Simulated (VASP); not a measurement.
# KI (Pm-3m) in VASP: a series of runs

The runs below take KI through single point, relaxation of cell and atoms, with r2SCAN.

Program: VASP 6.6.1. These are calculated values, not measurements. Logs are shortened: lines on timing, memory, paths and dates and some standing lists are left out, and cuts for length are marked.

## (1) The cell of the first run

Symmetry: Pm-3m, No. 221, cubic system. Conventional cell: a = 4.295 Å, b = 4.295 Å, c = 4.295 Å, α = 90.00°, β = 90.00°, γ = 90.00°. Within 4.9 Å of K (site symmetry m-3m) lie 8 I at 3.72 Å and 6 K at 4.29 Å. I (site symmetry m-3m) has 8 K at 3.72 Å and 6 I at 4.29 Å within 4.9 Å.

## (2) Single point, r2SCAN

Contents of POSCAR:

```
KI
1.0
    4.2946194323      0.0000000000      0.0000000000
    0.0000000000      4.2946194323      0.0000000000
    0.0000000000      0.0000000000      4.2946194323
K I
1 1
Direct
    0.0000000000      0.0000000000      0.0000000000
    0.5000000000      0.5000000000      0.5000000000
```

Contents of INCAR.step1:

```
SYSTEM = KI
PREC     = Accurate       ! precision mode
ENCUT    = 520            ! plane-wave cutoff, eV
ISMEAR   = 0              ! smearing method
SIGMA    = 0.02           ! smearing width, eV
LREAL    = .False.        ! projectors in reciprocal space
LASPH    = .True.         ! aspherical terms in the spheres
NELM     = 100            ! most SCF steps
NBANDS   = 15             ! bands
GGA      = PE             ! functional
ALGO     = Normal         ! electronic algorithm
EDIFF    = 1E-4           ! SCF threshold, eV
LWAVE    = .True.         ! write WAVECAR
LCHARG   = .False.        ! write CHGCAR
```

Contents of INCAR.step2:

```
SYSTEM = KI
PREC     = Accurate       ! precision mode
ENCUT    = 520            ! plane-wave cutoff, eV
EDIFF    = 1E-6           ! SCF threshold, eV
ISMEAR   = 0              ! smearing method
SIGMA    = 0.02           ! smearing width, eV
LREAL    = .False.        ! projectors in reciprocal space
LASPH    = .True.         ! aspherical terms in the spheres
NELM     = 100            ! most SCF steps
ALGO     = Normal         ! electronic algorithm
ISIF     = 2              ! what is computed and relaxed
LWAVE    = .False.        ! write WAVECAR
LCHARG   = .False.        ! write CHGCAR
METAGGA  = R2SCAN         ! meta-GGA
LMIXTAU  = .True.       
NBANDS   = 15             ! bands
ISTART   = 1
```

Contents of KPOINTS:

```
regular mesh
0
Gamma
  6 6 6
  0 0 0
```

Potentials or basis: VASP PAW PBE potentials, release 64 (K_sv, I).

Command:

```sh
> cat potpaw_PBE.64/K_sv/POTCAR potpaw_PBE.64/I/POTCAR > POTCAR
> cp INCAR.step1 INCAR
> mpirun -np 1 vasp_std > vasp.out
> cp INCAR.step2 INCAR
> mpirun -np 1 vasp_std > vasp.out
```

OUTCAR:

```text
SYSTEM = KI
   PREC = Accurate
   ENCUT = 520
   EDIFF = 1E-6
   ISMEAR = 0
   LREAL = .False.
   LASPH = .True.
   NELM = 100
   ISIF = 2
   METAGGA = R2SCAN
   ISTART = 1

 ion  position               nearest neighbor table
   1  0.000  0.000  0.000-
   2  0.500  0.500  0.500-

  LATTYP: Found a simple cubic cell.
 ALAT       =     4.2946194323

  Lattice vectors:

 A1 = (   4.2946194323,   0.0000000000,   0.0000000000)
 A2 = (   0.0000000000,   4.2946194323,   0.0000000000)
 A3 = (   0.0000000000,   0.0000000000,   4.2946194323)

Analysis of symmetry for initial positions (statically):
=====================================================================
 Subroutine PRICEL returns:
 Original cell was already a primitive cell.

 Routine SETGRP: Setting up the symmetry group for a
 simple cubic supercell.

 Subroutine GETGRP returns: Found 48 space group operations
 (whereof 48 operations were pure point group operations)
 out of a pool of 48 trial point group operations.

The static configuration has the point symmetry O_h .

Analysis of symmetry for dynamics (positions and initial velocities):
=====================================================================
 Subroutine PRICEL returns:
 Original cell was already a primitive cell.

 Routine SETGRP: Setting up the symmetry group for a
 simple cubic supercell.

 Subroutine GETGRP returns: Found 48 space group operations
 (whereof 48 operations were pure point group operations)
 out of a pool of 48 trial point group operations.

The dynamic configuration has the point symmetry O_h .

 Subroutine INISYM returns: Found 48 space group operations
 (whereof 48 operations are pure point group operations),
 and found     1 'primitive' translations

----------------------------------------------------------------------------------------

                                     Primitive cell

  volume of cell :      79.2089

  direct lattice vectors                    reciprocal lattice vectors
     4.294619432  0.000000000  0.000000000     0.232849503  0.000000000  0.000000000
     0.000000000  4.294619432  0.000000000     0.000000000  0.232849503  0.000000000
     0.000000000  0.000000000  4.294619432     0.000000000  0.000000000  0.232849503

  length of vectors
     4.294619432  4.294619432  4.294619432     0.232849503  0.232849503  0.232849503

  position of ions in fractional coordinates (direct lattice)
     0.000000000  0.000000000  0.000000000
     0.500000000  0.500000000  0.500000000

  ion indices of the primitive-cell ions
   primitive index   ion index
                 1           1
                 2           2

----------------------------------------------------------------------------------------

 KPOINTS: regular mesh

Automatic generation of k-mesh.
 Grid dimensions read from file:
 generate k-points for:    6    6    6

 Generating k-lattice:

  Cartesian coordinates                     Fractional coordinates (reciprocal lattice)
     0.038808250  0.000000000  0.000000000     0.166666667  0.000000000  0.000000000
     0.000000000  0.038808250  0.000000000     0.000000000  0.166666667  0.000000000
     0.000000000  0.000000000  0.038808250     0.000000000  0.000000000  0.166666667

  Length of vectors
     0.038808250  0.038808250  0.038808250

  Shift w.r.t. Gamma in fractional coordinates (k-lattice)
     0.000000000  0.000000000  0.000000000

 Subroutine IBZKPT returns following result:
 ===========================================

 Found     20 irreducible k-points:

 Following reciprocal coordinates:
            Coordinates               Weight
  0.000000  0.000000  0.000000      1.000000
  0.166667  0.000000  0.000000      6.000000
  0.333333  0.000000  0.000000      6.000000
  0.500000  0.000000  0.000000      3.000000
  0.166667  0.166667  0.000000     12.000000
  0.333333  0.166667  0.000000     24.000000
[... 12 lines left out ...]
  0.500000  0.500000  0.333333      6.000000
  0.500000  0.500000  0.500000      1.000000
   k-points           NKPTS =     20   k-points in BZ     NKDIM =     20   number of bands    NBANDS=     15
   number of dos      NEDOS =    301   number of ions     NIONS =      2
   total plane-waves  NPLWV =  32768
   dimension x,y,z NGX =    32 NGY =   32 NGZ =   32
   dimension x,y,z NGXF=    64 NGYF=   64 NGZF=   64
   ions per type =               1   1
   NGX,Y,Z   is equivalent  to a cutoff of  12.39, 12.39, 12.39 a.u.
   NGXF,Y,Z  is equivalent  to a cutoff of  24.77, 24.77, 24.77 a.u.
 SYSTEM =  KI
   PREC   = accura    normal or accurate (medium, high low for compatibility)
   ISTART =      1    job   : 0-new  1-cont  2-samecut
   ICHARG =      0    charge: 1-file 2-atom 10-const
   ISPIN  =      1    spin polarized calculation?
   LNONCOLLINEAR =      F non collinear calculations
   LSORBIT =      F    spin-orbit coupling
   LASPH  =      T    aspherical Exc in radial PAW
   ENCUT  =  520.0 eV  38.22 Ry    6.18 a.u.   7.99  7.99  7.99*2*pi/ulx,y,z
   NELM   =    100;   NELMIN=  2; NELMDL=  0     # of ELM steps
   EDIFF  = 0.1E-05   stopping-criterion for ELM
   LREAL  =      F    real-space projection
   EDIFFG = 0.1E-04   stopping-criterion for IOM
   NSW    =      0    number of steps for IOM
   IBRION =     -1    ionic relax: 0-MD 1-quasi-New 2-CG
   NFREE  =      0    steps in history (QN), initial steepest desc. (CG)
   ISIF   =      2    stress and relaxation
   ISYM   =      2    0-nonsym 1-usesym 2-fastsym
   POTIM  = 0.5000    time-step for ionic-motion
   TEBEG  =    0.0;   TEEND  =   0.0 temperature during run
   PSTRESS=    0.0 pullay stress
   NELECT =      16.0000    total number of electrons
   NUPDOWN=      -1.0000    fix difference up-down
   EMIN   =  10.00;   EMAX   =-10.00  energy-range for DOS
   EFERMI =   0.00;   METHOD = LEGACY
   ISMEAR =     0;   SIGMA  =   0.02  broadening in eV -4-tet -1-fermi 0-gaus
   EFERMI_NEDOS =   21; number of points for ismear=-14 and -15
   IALGO  =     38    algorithm
   IMIX   =      4    mixing-type and parameters
     AMIX     =   0.40;   BMIX     =  1.00
     AMIX_MAG =   1.60;   BMIX_MAG =  1.00
  volume/ion in A,a.u.               =      39.60       267.26
  Fermi-wavevector in a.u.,A,eV,Ry     =   0.960558  1.815191 12.553703  0.922671
  Thomas-Fermi vector in A             =   2.089852
   LORBIT       =      0    0 simple, 1 ext, 2 COOP (PROOUT), +10 PAW based schemes
   METAGGA = R2SCAN    functional components
   LHFCALC =     F    Hartree Fock is set to
   AEXX    =    0.0000 exact exchange contribution
   IVDW    =     0    specifies the selected vdW correction
   LEPSILON=     F    determine dielectric tensor
   LRPA    =     F    only Hartree local field effects (RPA)
 non-spin polarized calculation
 Gauss-broadening in eV      SIGMA  =   0.02
  energy-cutoff  :      520.00
  volume of cell :       79.21
 maximum number of plane-waves:      2176
 NGX is ok and might be reduce to    32
   NGX = 15   NGY = 15   NGZ = 15

 number of electron      16.0000004 magnetization

 Free energy of the ion-electron system (eV)
  ---------------------------------------------------
  ext. energy  EPLUGINS =         0.00000000
  ---------------------------------------------------
  free energy    TOTEN  =       -33.86430153 eV

  energy without entropy =      -33.86430153  energy(sigma->0) =      -33.86430153

 E-fermi :   0.6839     XC(G=0):  -8.0368

 val. band max:        0.5610969896   @ k =   0.5000   0.5000   0.0000
 cond. band min:       4.5946830686   @ k =   0.0000   0.0000   0.0000
 fundamental gap:      4.0335860790
 Fermi energy:         0.6839084464

 k-point     1 :       0.0000    0.0000    0.0000
  band No.  band energies     occupation
      1     -30.0248      2.00000
      2     -12.7069      2.00000
      3     -12.7069      2.00000
      4     -12.7069      2.00000
      5     -10.9230      2.00000
      6       0.1936      2.00000
      7       0.1936      2.00000
      8       0.1936      2.00000
      9       4.5947      0.00000
     10       5.8222      0.00000
     11       5.8222      0.00000
     12       9.6593      0.00000
     13       9.6593      0.00000
     14       9.6593      0.00000
     15      11.7226      0.00000

 k-point     2 :       0.1667    0.0000    0.0000
  band No.  band energies     occupation
      1     -30.0237      2.00000
      2     -12.7496      2.00000
      3     -12.7041      2.00000
      4     -12.7041      2.00000
      5     -10.8443      2.00000
      6      -0.4321      2.00000
      7       0.2138      2.00000
      8       0.2138      2.00000
      9       5.1512      0.00000
     10       6.0271      0.00000
     11       6.5110      0.00000
     12       9.5617      0.00000
     13       9.5617      0.00000
     14       9.7805      0.00000
     15      10.7529      0.00000

 k-point     3 :       0.3333    0.0000    0.0000
  band No.  band energies     occupation
      1     -30.0215      2.00000
      2     -12.8286      2.00000
      3     -12.6985      2.00000
      4     -12.6985      2.00000
      5     -10.6874      2.00000
      6      -1.3565      2.00000
      7       0.2547      2.00000
      8       0.2547      2.00000
      9       6.0822      0.00000
     10       6.6220      0.00000
     11       7.8823      0.00000
     12       9.2099      0.00000
     13       9.5384      0.00000
     14       9.5384      0.00000
     15      10.0720      0.00000
[... 271 lines left out ...]
 k-point    19 :       0.5000    0.5000    0.3333
  band No.  band energies     occupation
      1     -30.0132      2.00000
      2     -12.7728      2.00000
      3     -12.7728      2.00000
      4     -12.7483      2.00000
      5     -10.4140      2.00000
      6      -1.1333      2.00000
      7      -1.1333      2.00000
      8      -0.7726      2.00000
      9       6.1278      0.00000
     10       6.9434      0.00000
     11       6.9434      0.00000
     12       9.4750      0.00000
     13      10.2790      0.00000
     14      10.2790      0.00000
     15      10.9787      0.00000

 k-point    20 :       0.5000    0.5000    0.5000
  band No.  band energies     occupation
      1     -30.0122      2.00000
      2     -12.7683      2.00000
      3     -12.7683      2.00000
      4     -12.7683      2.00000
      5     -10.3656      2.00000
      6      -1.1173      2.00000
      7      -1.1173      2.00000
      8      -1.1173      2.00000
      9       6.6962      0.00000
     10       6.6962      0.00000
     11       6.6962      0.00000
     12      10.1818      0.00000
     13      10.1818      0.00000
     14      10.1818      0.00000
     15      10.7529      0.00000

------------------------ aborting loop because EDIFF is reached ----------------------------------------

  FORCE on cell =-STRESS in cart. coord.  units (eV):
  Direction    XX          YY          ZZ          XY          YZ          ZX
  --------------------------------------------------------------------------------------
  -------------------------------------------------------------------------------------
  Total       -0.0139789     -0.0139789     -0.0139789     -0.0000000      0.0000000     -0.0000000
  in kB       -0.2827537     -0.2827537     -0.2827537     -0.0000000      0.0000000     -0.0000000
  external PRESSURE =      -0.2827537 kB  Pullay stress =       0.0000000 kB

 VOLUME and BASIS-vectors are now :
 -----------------------------------------------------------------------------
  energy-cutoff  :      520.00
  volume of cell :       79.21
      direct lattice vectors                 reciprocal lattice vectors
     4.294619432  0.000000000  0.000000000     0.232849503  0.000000000  0.000000000
     0.000000000  4.294619432  0.000000000     0.000000000  0.232849503  0.000000000
     0.000000000  0.000000000  4.294619432     0.000000000  0.000000000  0.232849503

 POSITION                                       TOTAL-FORCE (eV/Angst)
 -----------------------------------------------------------------------------------
      0.00000      0.00000      0.00000         0.000000      0.000000      0.000000
      2.14731      2.14731      2.14731         0.000000      0.000000      0.000000
 -----------------------------------------------------------------------------------
    total drift:                                0.000000      0.000000     -0.000000

  FREE ENERGIE OF THE ION-ELECTRON SYSTEM (eV)
  ---------------------------------------------------
  free  energy   TOTEN  =       -33.8643015329 eV

  energy  without entropy=      -33.8643015329  energy(sigma->0) =      -33.86430153
```

Run time: 46 s. Hardware: 1 thread of Intel Xeon Platinum 8259CL at 2.50GHz (Skylake/Cascade Lake), shared host; peak memory 0.19 GiB.

Results:

```yaml
Free_energy: -33.8643 eV
Pressure: 0.0 GPa
Band_gap_on_the_k_mesh: 4.03 eV (least direct gap 4.40 eV)
```

Caveat: the PAW data sets were made with another functional, which shifts forces and pressure a little; spin-orbit coupling is left out, which moves the levels of the heavy elements.

## (3) Relaxation of cell and atoms, r2SCAN

POSCAR is that of step 2.

Contents of INCAR.step1:

```
SYSTEM = KI
ALGO = Normal
EDIFF = 1E-4
ENCUT = 600
GGA = PE
ISMEAR = 0
LASPH = .True.
LCHARG = .False.
LREAL = .False.
LWAVE = .True.
NELM = 60
PREC = Accurate
SIGMA = 0.02
```

Contents of INCAR.step2:

```
SYSTEM = KI
ALGO = Normal
EDIFF = 1E-7
EDIFFG = -0.01
ENCUT = 600
IBRION = 2
ISIF = 3
ISMEAR = 0
ISTART = 1
LASPH = .True.
LCHARG = .False.
LMIXTAU = .True.
LREAL = .False.
LWAVE = .False.
METAGGA = R2SCAN
NELM = 60
NSW = 80
PREC = Accurate
SIGMA = 0.02
```

Contents of KPOINTS:

```
k-points
0
Gamma
  6 6 6
  0 0 0
```

Potentials or basis: VASP PAW PBE potentials, release 64 (K_sv, I).

Command:

```sh
> cat potpaw_PBE.64/K_sv/POTCAR potpaw_PBE.64/I/POTCAR > POTCAR
> cp INCAR.step1 INCAR
> mpirun -np 1 vasp_std > vasp.out
> cp INCAR.step2 INCAR
> mpirun -np 1 vasp_std > vasp.out
```

Run time: 71 s. Hardware: 1 thread of Intel Xeon Platinum 8259CL at 2.50GHz (Skylake/Cascade Lake), shared host; peak memory 0.22 GiB.

It converged, with:

```
Free energy             : -33.8658 eV
Pressure after relaxing : 0.0 GPa
Band gap on the k mesh  : 4.03 eV (least direct gap 4.40 eV)
```

Final structure:
```
K I
1.0
     4.29462    0.00000    0.00000
     0.00000    4.29462    0.00000
     0.00000    0.00000    4.29462
K I
1 1
Direct
  0.00000 0.00000 0.00000
  0.50000 0.50000 0.50000
```

Levels at points of the mesh, in eV from the valence-band top:
| k point | band 6 | band 7 | band 8 | band 9 | band 10 | band 11 |
| --- | --- | --- | --- | --- | --- | --- |
| (0.00, 0.00, 0.00) | -0.37 | -0.37 | -0.37 | 4.03 | 5.26 | 5.26 |
| (0.50, 0.00, 0.00) | -2.30 | -0.29 | -0.29 | 6.14 | 6.72 | 7.63 |
| (0.50, 0.50, 0.00) | -1.74 | -1.74 | 0.00 | 4.45 | 6.36 | 7.42 |
| (0.50, 0.50, 0.50) | -1.68 | -1.68 | -1.68 | 6.13 | 6.13 | 6.13 |

Caveat: the relaxation stopped at its first step, so nothing moved; the PAW data sets were made with another functional, which shifts forces and pressure a little; spin-orbit coupling is left out, which moves the levels of the heavy elements. A k mesh can miss the band edges.
